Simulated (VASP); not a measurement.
A run of VASP 6.6.1 is set up as follows.

POSCAR

```
SnTe
1.0
    0.0000000000      3.1529719749      3.1529719749
    3.1529719749      0.0000000000      3.1529719749
    3.1529719749      3.1529719749      0.0000000000
Sn Te
1 1
Direct
    0.0000000000      0.0000000000      0.0000000000
    0.5000000000      0.5000000000      0.5000000000
```

File INCAR.step1:

```
ALGO = Normal
EDIFF = 1E-5
ENCUT = 550
GGA = PE
GGA_COMPAT = False
ISMEAR = -1
LASPH = True
LCHARG = False
LREAL = False
LWAVE = True
NBANDS = 17
NELM = 120
PREC = Accurate
SIGMA = 0.02
```

File INCAR.step2:

```
ALGO = Normal
EDIFF = 1E-6
ENCUT = 550
GGA_COMPAT = False
ISIF = 2
ISMEAR = -1
ISTART = 1
LASPH = True
LCHARG = True
LELF = True
LMIXTAU = True
LREAL = False
LVHAR = True
LWAVE = False
METAGGA = R2SCAN
NBANDS = 17
NELM = 120
PREC = Accurate
SIGMA = 0.02
```

Contents of KPOINTS:

```
k-points
0
Gamma
  8 8 8
```

Potentials or basis: VASP PAW PBE potentials, release 64 (Sn_d, Te).

The run is started by

```console
$ cat potpaw_PBE.64/Sn_d/POTCAR potpaw_PBE.64/Te/POTCAR > POTCAR
$ cp INCAR.step1 INCAR
$ mpirun -np 1 vasp_std > vasp.out
$ cp INCAR.step2 INCAR
$ mpirun -np 1 vasp_std > vasp.out
```

What does it give for the pressure?

1.5 GPa.

Predict the band gap on the k mesh.

0.04 eV.

Caveat: the cell differs from its parent crystal (strain -1.1%); semilocal functionals underestimate gaps, and a narrow one can read as zero; the PAW data sets were made with another functional, which shifts forces and pressure a little; spin-orbit coupling is left out, which moves the levels of the heavy elements. A k mesh can miss the band edges.

Run time: the r2SCAN single point behind this (2 atoms in its input) needed 99 s of wall time on one MPI rank of Intel Xeon (Emerald Rapids). The host was shared, so the time is rough.
